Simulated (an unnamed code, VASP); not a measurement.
# Two plane-wave programs on As

```
As
1.0
     1.82336    1.05272    3.38120
    -1.82336    1.05272    3.38120
     0.00000   -2.10543    3.38120
As
2
Direct
  0.22754 0.22754 0.22754
  0.77246 0.77246 0.77246
```

Change from the starting cell: strain -0.030 along x and y, -0.030 along z, atoms carried along.

Alike in both runs: task single point; functional PBEsol; k mesh 18 × 18 × 18; occupations gaussian, width 0.15 eV; no spin polarisation.

|  | VASP | unnamed code |
| --- | --- | --- |
| version | VASP 6.6.1 | unnamed code |
| potentials or method | VASP PAW PBE potentials, release 64 (As) | scalar-relativistic, plane waves, PAW |
| plane-wave cutoff (eV) | 520 | 420 |
| valence electrons in the cell | 10 | 30 |

VASP gave:

- gap on the k mesh at the Fermi level (eV): none
- pressure (GPa): 9.4
- traceless stress, the component that is largest in VASP (GPa): -2.57
- rms of the force components (eV/Å): 0.548

Question: Which values does the unnamed code return?

Answer: gap on the k mesh at the Fermi level (eV): none; pressure (GPa): 8.8; traceless stress, the component that is largest in VASP (GPa): -2.41; rms of the force components (eV/Å): 0.494.

VASP's potentials were made for PBE, not for PBEsol. Atom by atom the forces differ by 0.054 eV/Å (rms over components). A gap of «none» marks a metal or a gap that the smearing closes. VASP's potentials hold 10 valence electrons a cell and the unnamed code's 30, so a difference there can come from the potentials and not from the codes.

Run times:

- unnamed code: 16 s of wall time on 1 thread of an Arm Neoverse V2, started by `dft run input.yaml --threads 1 --pin off --max-ram 2560MiB --backend cpu --events-out ev --progress --plain --runs-dir out`.

Each time is that of a single run on a shared host, so it is rough. A run may also have computed things that aren't shown. The unnamed code was a development build.
